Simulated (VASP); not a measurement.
# Na (P6_3/mmc) in VASP: single point with PBE

Aim: the single point of Na with PBE.

Everything below comes from runs of VASP 6.6.1. Logs are shortened: lines on timing, memory, paths and dates and some standing lists are left out, and cuts for length are marked.

### Step 1. The cell of the first run

It takes space group P6_3/mmc (No. 194, hexagonal). Conventional cell: a = 3.703 Å, b = 3.703 Å, c = 6.603 Å, α = 90.00°, β = 90.00°, γ = 120.00°. Within 4.9 Å of Na (site symmetry -6m2) lie 12 Na at 3.70 to 3.93 Å.

This isn't the form of Na at room conditions, which is bcc.

### Step 2. Single point, PBE (Li replaced by Na, lengths x 1.178, strained)

INCAR reads:

```
SYSTEM = Na
ALGO = Normal
EDIFF = 1E-6
ENCUT = 520
GGA = PE
ISIF = 2
ISMEAR = 0
LASPH = .TRUE.
LCHARG = .FALSE.
LREAL = .FALSE.
LWAVE = .FALSE.
NBANDS = 14
NELM = 80
PREC = Accurate
SIGMA = 0.1
```

KPOINTS reads:

```
k-points
0
G
  15 15 6
  0 0 0
```

POSCAR reads:

```
Na
1.0
    3.7032303122      0.0000000000      0.0000000000
   -1.8516151561      3.2070915264      0.0000000000
    0.0000000000      0.0000000000      6.6025497618
Na
2
Direct
    0.3333333333      0.6666666667      0.2500000000
    0.6666666667      0.3333333333      0.7500000000
```

Potentials or basis: VASP PAW PBE potentials, release 64 (Na_pv).

Started as:

```
$ cat potpaw_PBE.64/Na_pv/POTCAR > POTCAR
$ mpirun -np 1 vasp_std > vasp.out
```

OUTCAR:

```text
SYSTEM = Na
   EDIFF = 1E-6
   ENCUT = 520
   GGA = PE
   ISIF = 2
   ISMEAR = 0
   LASPH = .TRUE.
   LREAL = .FALSE.
   NELM = 80
   PREC = Accurate

 ion  position               nearest neighbor table
   1  0.333  0.667  0.250-
   2  0.667  0.333  0.750-

  LATTYP: Found a hexagonal cell.
 ALAT       =     3.7032303122
 C/A-ratio  =     1.7829163204

  Lattice vectors:

 A1 = (   3.7032303122,   0.0000000000,   0.0000000000)
 A2 = (  -1.8516151561,   3.2070915264,   0.0000000000)
 A3 = (   0.0000000000,   0.0000000000,   6.6025497618)

Analysis of symmetry for initial positions (statically):
=====================================================================
 Subroutine PRICEL returns:
 Original cell was already a primitive cell.

 Routine SETGRP: Setting up the symmetry group for a
 hexagonal supercell.

 Subroutine GETGRP returns: Found 24 space group operations
 (whereof 12 operations were pure point group operations)
 out of a pool of 24 trial point group operations.

The static configuration has the point symmetry D_3d.
 The point group associated with its full space group is D_6h.

Analysis of symmetry for dynamics (positions and initial velocities):
=====================================================================
 Subroutine PRICEL returns:
 Original cell was already a primitive cell.

 Routine SETGRP: Setting up the symmetry group for a
 hexagonal supercell.

 Subroutine GETGRP returns: Found 24 space group operations
 (whereof 12 operations were pure point group operations)
 out of a pool of 24 trial point group operations.

The dynamic configuration has the point symmetry D_3d.
 The point group associated with its full space group is D_6h.

 Subroutine INISYM returns: Found 24 space group operations
 (whereof 12 operations are pure point group operations),
 and found     1 'primitive' translations

----------------------------------------------------------------------------------------

                                     Primitive cell

  volume of cell :      78.4158

  direct lattice vectors                    reciprocal lattice vectors
     3.703230312  0.000000000  0.000000000     0.270034515  0.155904500  0.000000000
    -1.851615156  3.207091526  0.000000000     0.000000000  0.311808999  0.000000000
     0.000000000  0.000000000  6.602549762     0.000000000  0.000000000  0.151456640

  length of vectors
     3.703230312  3.703230312  6.602549762     0.311808999  0.311808999  0.151456640

  position of ions in fractional coordinates (direct lattice)
     0.333333333  0.666666667  0.250000000
     0.666666667  0.333333333  0.750000000

  ion indices of the primitive-cell ions
   primitive index   ion index
                 1           1
                 2           2

----------------------------------------------------------------------------------------

 KPOINTS: k-points

Automatic generation of k-mesh.
 Grid dimensions read from file:
 generate k-points for:   15   15    6

 Generating k-lattice:

  Cartesian coordinates                     Fractional coordinates (reciprocal lattice)
     0.018002301  0.010393633  0.000000000     0.066666667  0.000000000  0.000000000
     0.000000000  0.020787267  0.000000000     0.000000000  0.066666667  0.000000000
     0.000000000  0.000000000  0.025242773     0.000000000  0.000000000  0.166666667

  Length of vectors
     0.020787267  0.020787267  0.025242773

  Shift w.r.t. Gamma in fractional coordinates (k-lattice)
     0.000000000  0.000000000  0.000000000

 Subroutine IBZKPT returns following result:
 ===========================================

 Found    108 irreducible k-points:

 Following reciprocal coordinates:
            Coordinates               Weight
  0.000000  0.000000  0.000000      1.000000
  0.066667 -0.000000  0.000000      6.000000
  0.133333  0.000000  0.000000      6.000000
  0.200000 -0.000000  0.000000      6.000000
  0.266667  0.000000  0.000000      6.000000
  0.333333  0.000000  0.000000      6.000000
[... 16 lines left out ...]
  0.333333  0.200000  0.000000     12.000000
  0.400000  0.200000  0.000000      6.000000
 [... further k-points ...]
   k-points           NKPTS =    108   k-points in BZ     NKDIM =    108   number of bands    NBANDS=     14
   number of dos      NEDOS =    301   number of ions     NIONS =      2
   total plane-waves  NPLWV =  39200
   dimension x,y,z NGX =    28 NGY =   28 NGZ =   50
   dimension x,y,z NGXF=    56 NGYF=   56 NGZF=  100
   ions per type =               2
   NGX,Y,Z   is equivalent  to a cutoff of  12.57, 12.57, 12.59 a.u.
   NGXF,Y,Z  is equivalent  to a cutoff of  25.14, 25.14, 25.18 a.u.
 SYSTEM =  Na
   PREC   = accura    normal or accurate (medium, high low for compatibility)
   ISTART =      0    job   : 0-new  1-cont  2-samecut
   ICHARG =      2    charge: 1-file 2-atom 10-const
   ISPIN  =      1    spin polarized calculation?
   LNONCOLLINEAR =      F non collinear calculations
   LSORBIT =      F    spin-orbit coupling
   LASPH  =      T    aspherical Exc in radial PAW
   ENCUT  =  520.0 eV  38.22 Ry    6.18 a.u.   6.89  6.89 12.28*2*pi/ulx,y,z
   NELM   =     80;   NELMIN=  2; NELMDL= -5     # of ELM steps
   EDIFF  = 0.1E-05   stopping-criterion for ELM
   LREAL  =      F    real-space projection
   EDIFFG = 0.1E-04   stopping-criterion for IOM
   NSW    =      0    number of steps for IOM
   IBRION =     -1    ionic relax: 0-MD 1-quasi-New 2-CG
   NFREE  =      0    steps in history (QN), initial steepest desc. (CG)
   ISIF   =      2    stress and relaxation
   ISYM   =      2    0-nonsym 1-usesym 2-fastsym
   POTIM  = 0.5000    time-step for ionic-motion
   TEBEG  =    0.0;   TEEND  =   0.0 temperature during run
   PSTRESS=    0.0 pullay stress
   NELECT =      14.0000    total number of electrons
   NUPDOWN=      -1.0000    fix difference up-down
   EMIN   =  10.00;   EMAX   =-10.00  energy-range for DOS
   EFERMI =   0.00;   METHOD = LEGACY
   ISMEAR =     0;   SIGMA  =   0.10  broadening in eV -4-tet -1-fermi 0-gaus
   EFERMI_NEDOS =   21; number of points for ismear=-14 and -15
   IALGO  =     38    algorithm
   IMIX   =      4    mixing-type and parameters
     AMIX     =   0.40;   BMIX     =  1.00
     AMIX_MAG =   1.60;   BMIX_MAG =  1.00
  volume/ion in A,a.u.               =      39.21       264.59
  Fermi-wavevector in a.u.,A,eV,Ry     =   0.921827  1.742001 11.561764  0.849766
  Thomas-Fermi vector in A             =   2.047287
   LORBIT       =      0    0 simple, 1 ext, 2 COOP (PROOUT), +10 PAW based schemes
   GGA     = PE    functional components
   LHFCALC =     F    Hartree Fock is set to
   AEXX    =    0.0000 exact exchange contribution
   IVDW    =     0    specifies the selected vdW correction
   LEPSILON=     F    determine dielectric tensor
   LRPA    =     F    only Hartree local field effects (RPA)
 non-spin polarized calculation
 Gauss-broadening in eV      SIGMA  =   0.10
  energy-cutoff  :      520.00
  volume of cell :       78.42
 maximum number of plane-waves:      2136
 NGX is ok and might be reduce to    28

 number of electron      13.9999991 magnetization

 Free energy of the ion-electron system (eV)
  ---------------------------------------------------
  ext. energy  EPLUGINS =         0.00000000
  ---------------------------------------------------
  free energy    TOTEN  =        -2.60655816 eV

  energy without entropy =       -2.60017421  energy(sigma->0) =       -2.60336618

 E-fermi :   0.2155     XC(G=0):  -6.3568

 val. band max:        0.2018458188   @ k =   0.3333   0.2000   0.0000
 cond. band min:       0.2200341058   @ k =   0.4000  -0.0000   0.5000
 fundamental gap:      0.0181882871
 Fermi energy:         0.2154694025

 k-point     1 :       0.0000    0.0000    0.0000
  band No.  band energies     occupation
      1     -24.7983      2.00000
      2     -24.7807      2.00000
      3     -24.7807      2.00000
      4     -24.7784      2.00000
      5     -24.7784      2.00000
      6     -24.7765      2.00000
      7      -2.9904      2.00000
      8       0.3851      0.01641
      9       0.5693      0.00000
     10       9.6861      0.00000
     11      10.5265      0.00000
     12      10.5525      0.00000
     13      10.5525      0.00000
     14      10.9389      0.00000

 k-point     2 :       0.0667   -0.0000    0.0000
  band No.  band energies     occupation
      1     -24.7979      2.00000
      2     -24.7820      2.00000
      3     -24.7811      2.00000
      4     -24.7797      2.00000
      5     -24.7786      2.00000
      6     -24.7765      2.00000
      7      -2.9233      2.00000
      8       0.4456      0.00114
      9       0.6358      0.00000
     10       9.1429      0.00000
     11       9.8756      0.00000
     12       9.9732      0.00000
     13      10.5153      0.00000
     14      10.5735      0.00000

 k-point     3 :       0.1333    0.0000    0.0000
  band No.  band energies     occupation
      1     -24.7968      2.00000
      2     -24.7856      2.00000
      3     -24.7833      2.00000
      4     -24.7821      2.00000
      5     -24.7794      2.00000
      6     -24.7767      2.00000
      7      -2.7224      2.00000
      8       0.6269      0.00000
      9       0.8340      0.00000
     10       7.6509      0.00000
     11       9.3293      0.00000
     12       9.4366      0.00000
     13      10.0746      0.00000
     14      10.5636      0.00000
[... 324 lines left out ...]
 k-point    23 :       0.3333    0.2000    0.0000
  band No.  band energies     occupation
      1     -24.8061      2.00000
      2     -24.8037      2.00000
      3     -24.7938      2.00000
      4     -24.7905      2.00000
      5     -24.7861      2.00000
      6     -24.7804      2.00000
      7       0.2018      1.15278
      8       2.0395      0.00000
      9       3.3659      0.00000
     10       3.4696      0.00000
     11       4.2678      0.00000
     12       5.2059      0.00000
     13       6.0489      0.00000
     14       7.0575      0.00000

 k-point    24 :       0.4000    0.2000    0.0000
  band No.  band energies     occupation
      1     -24.8068      2.00000
      2     -24.8040      2.00000
      3     -24.7946      2.00000
      4     -24.7911      2.00000
      5     -24.7853      2.00000
      6     -24.7809      2.00000
      7       1.0048      0.00000
      8       1.1548      0.00000
      9       3.6301      0.00000
     10       4.2180      0.00000
     11       4.2293      0.00000
     12       4.3938      0.00000
     13       5.5745      0.00000
     14       6.9953      0.00000

 [... further k-points ...]

------------------------ aborting loop because EDIFF is reached ----------------------------------------

  FORCE on cell =-STRESS in cart. coord.  units (eV):
  Direction    XX          YY          ZZ          XY          YZ          ZX
  --------------------------------------------------------------------------------------
  -------------------------------------------------------------------------------------
  Total       -0.0073020     -0.0073020     -0.4983035     -0.0000000     -0.0000000      0.0000000
  in kB       -0.1491934     -0.1491934    -10.1812419     -0.0000000     -0.0000000      0.0000000
  external PRESSURE =      -3.4932096 kB  Pullay stress =       0.0000000 kB

 VOLUME and BASIS-vectors are now :
 -----------------------------------------------------------------------------
  energy-cutoff  :      520.00
  volume of cell :       78.42
      direct lattice vectors                 reciprocal lattice vectors
     3.703230312  0.000000000  0.000000000     0.270034515  0.155904500  0.000000000
    -1.851615156  3.207091526  0.000000000     0.000000000  0.311808999  0.000000000
     0.000000000  0.000000000  6.602549762     0.000000000  0.000000000  0.151456640

 POSITION                                       TOTAL-FORCE (eV/Angst)
 -----------------------------------------------------------------------------------
     -0.00000      2.13806      1.65064        -0.000000      0.000000      0.000000
      1.85162      1.06903      4.95191         0.000000      0.000000      0.000000
 -----------------------------------------------------------------------------------
    total drift:                               -0.000000      0.000000     -0.000000

  FREE ENERGIE OF THE ION-ELECTRON SYSTEM (eV)
  ---------------------------------------------------
  free  energy   TOTEN  =        -2.6065581575 eV

  energy  without entropy=       -2.6001742111  energy(sigma->0) =       -2.60336618
```

Run time: 52 s. Hardware: 1 thread of Intel Xeon Platinum 8375C at 2.90GHz (Ice Lake), shared host; peak memory 0.23 GiB.

What came out:

```yaml
Free_energy: -2.6066 eV
Pressure: -0.3 GPa
Band_gap_on_the_k_mesh: zero (bands 7 and 8 overlap by 4.46 eV)
```

Caveat: the cell differs from its parent crystal (Li replaced by Na, lengths x 1.178, strained).
